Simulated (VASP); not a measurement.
Here is a VASP 6.6.1 calculation.

File INCAR:

```
ALGO = Normal
DIPOL = 0.5 0.5 0.386
EDIFF = 1E-7
ENCUT = 520
GGA = PE
IDIPOL = 3
ISIF = 2
ISMEAR = 0
IVDW = 12
LASPH = T
LCHARG = F
LDIPOL = T
LREAL = F
LWAVE = F
NBANDS = 31
NELM = 60
PREC = Accurate
SIGMA = 0.05
```

The input KPOINTS:

```
k-points
0
Gamma
  9 9 1
```

The input POSCAR:

```
PtSe2
1.0
    3.7070358307      0.0000000000      0.0000000000
   -1.8535179153      3.2103872021      0.0000000000
    0.0000000000      0.0000000000     22.7981611688
Se Pt
4 2
Direct
    0.6666666667      0.3333333333      0.1973843402
    0.3333333333      0.6666666667      0.3135814565
    0.5000000000      1.3333333333      0.4587686045
    0.8333333333      1.0000000000      0.5749657208
    0.0000000000      0.0000000000      0.2554828983
    1.1666666667      1.6666666667      0.5168671626
```

Potentials or basis: VASP PAW PBE potentials, release 64 (Se, Pt).

The run is started by

```bash
$ cat potpaw_PBE.64/Se/POTCAR potpaw_PBE.64/Pt/POTCAR > POTCAR
$ mpirun -np 1 vasp_std > vasp.out
```

(1) Estimate the largest force.

(2) Estimate the dispersion energy per atom.

Answers

(1) 0.096 eV/Å.

(2) -0.350 eV.

Caveat: the cell differs from its parent crystal (layers slid over each other).

The PBE+D3(BJ) single point behind this (6 atoms in its input) needed 14 min of wall time on one MPI rank of Intel Xeon 8481C. The host was shared with other jobs.
